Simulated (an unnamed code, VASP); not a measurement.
Two plane-wave programs on SiBr5

File INCAR:

```
PREC = Accurate ; ENCUT = 600
EDIFF = 1E-6 ; ISMEAR = 0
SIGMA = 0.1 ; LREAL = F
LASPH = T ; NELM = 100
ALGO = Fast ; ISIF = 3
LWAVE = F ; LCHARG = F
GGA = PE ; IBRION = 2
NSW = 100 ; EDIFFG = -0.01
```

File KPOINTS:

```
Automatic mesh
0
Gamma
  6 6 6
```

POSCAR

```
SiBr5
1.0
    0.0000000000      5.3044801113      5.3044801113
    5.3044801113      0.0000000000      5.3044801113
    5.3044801113      5.3044801113      0.0000000000
Si Br
1 5
Direct
    0.2500000000      0.2500000000      0.2500000000
    0.7500000000      0.7500000000      0.7500000000
    0.1301061425      0.6096815725      0.1301061425
    0.1301061425      0.1301061425      0.1301061425
    0.6096815725      0.1301061425      0.1301061425
    0.1301061425      0.1301061425      0.6096815725
```

Input for the unnamed code:

```yaml
crystal:
  lattice:
    - [0.0, 5.3044801113, 5.3044801113]
    - [5.3044801113, 0.0, 5.3044801113]
    - [5.3044801113, 5.3044801113, 0.0]
  atoms:
    - { symbol: Si, position: [0.25, 0.25, 0.25] }
    - { symbol: Br, position: [0.75, 0.75, 0.75] }
    - { symbol: Br, position: [0.1301061425, 0.6096815725, 0.1301061425] }
    - { symbol: Br, position: [0.1301061425, 0.1301061425, 0.1301061425] }
    - { symbol: Br, position: [0.6096815725, 0.1301061425, 0.1301061425] }
    - { symbol: Br, position: [0.1301061425, 0.1301061425, 0.6096815725] }
basis:
  ecutwfc: 420
kpoints:
  mp_grid: { grid: [6, 6, 6] }
hamiltonian:
  xc: pbe
scf:
  occupations: { method: gaussian, width: 0.1 }
output:
  forces: true
  stress: true
  eigenvalues: true
relax:
  adjacent_minimum: "off"
  f_tol: 0.01
  max_steps: 80
  cell: { stress_tol: 0.05 }
```

Alike in both runs: task relaxation of cell and atoms; functional PBE; k mesh 6 × 6 × 6; occupations gaussian, width 0.1 eV; no spin polarisation.

|  | VASP | unnamed code |
| --- | --- | --- |
| version | VASP 6.6.1 | unnamed code |
| potentials or method | VASP PAW PBE potentials, release 64 (Si, Br) | scalar-relativistic, plane waves, PAW |
| plane-wave cutoff (eV) | 600 | 420 |
| valence electrons in the cell | 39 | 39 |

The unnamed code gave:

- relaxed volume (Å³/atom): 56.03
- relaxed length of the cell vector where the two differ most in proportion (Å): 7.805

Problem. Which values does VASP return?

Solution. Relaxed volume (Å³/atom): 56.52; relaxed length of the cell vector where the two differ most in proportion (Å): 7.828.

Run times:

- unnamed code: 162 s of wall time on 1 thread of an Intel Xeon at 2.5 GHz (Skylake/Cascade Lake), started by `dft run input.yaml --threads 1 --pin off --max-ram 2560MiB --backend cpu --events-out ev --progress --plain --runs-dir out`.

Each run was timed once on a host shared with other jobs, which can slow it. The unnamed code's time covers its whole relaxation, of 6 steps. The unnamed code was a development build.
